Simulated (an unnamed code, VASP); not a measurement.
La2ZrO3 in VASP and in the unnamed code

```
CELL_PARAMETERS angstrom
4.57446 0.00000 0.00000
-2.28723 3.96160 0.00000
0.00000 0.00000 6.92882
ATOMIC_POSITIONS crystal
La 0.33333 0.66667 0.00000
La 0.66667 0.33333 0.00000
Zr 0.00000 0.00000 0.50000
O 0.00000 0.00000 0.77240
O 0.00000 0.00000 0.22760
O 0.00000 0.00000 0.00000
```

Alike in both runs: task relaxation of cell and atoms; functional PBE; k mesh 6 × 6 × 4; occupations gaussian, width 0.1 eV; no spin polarisation.

|  | VASP | unnamed code |
| --- | --- | --- |
| version | VASP 6.6.1 | unnamed code |
| potentials or method | VASP PAW PBE potentials, release 64 (La, Zr_sv, O) | scalar-relativistic, plane waves, PAW |
| plane-wave cutoff (eV) | 600 | 420 |
| valence electrons in the cell | 52 | 52 |

The unnamed code gave:

```
gap on the k mesh at the Fermi level, each at its own relaxed structure (eV)  : none
relaxed volume (Å³/atom)                                                      : 29.50
relaxed length of the cell vector where the two differ most in proportion (Å) : 9.180
```

Problem. Estimate VASP's values.

Solution. gap on the k mesh at the Fermi level, each at its own relaxed structure (eV): none; relaxed volume (Å³/atom): 28.57; relaxed length of the cell vector where the two differ most in proportion (Å): 8.949.

A gap of «none» marks a metal or a gap that the smearing closes.

Spin-orbit coupling is off throughout. Noted on VASP's run: the volume moved by over 15 %.

Run times:

|  | VASP | unnamed code |
| --- | --- | --- |
| wall time | not given | 128 s |
| run on | 1 core | 1 thread |
| processor | AMD EPYC 9R45 (Zen 5) | Arm Neoverse V1 |
| launch command | `mpirun -np 1 vasp_std > vasp.out` | `dft run input.yaml --threads 1 --pin off --max-ram 2560MiB --backend cpu --events-out ev --progress --plain --runs-dir out` |

Each time is that of a single run on a host shared with other jobs, which can slow it. The unnamed code's time covers its whole relaxation, of 15 steps. The unnamed code was a development build. These times show the scale of the cost.
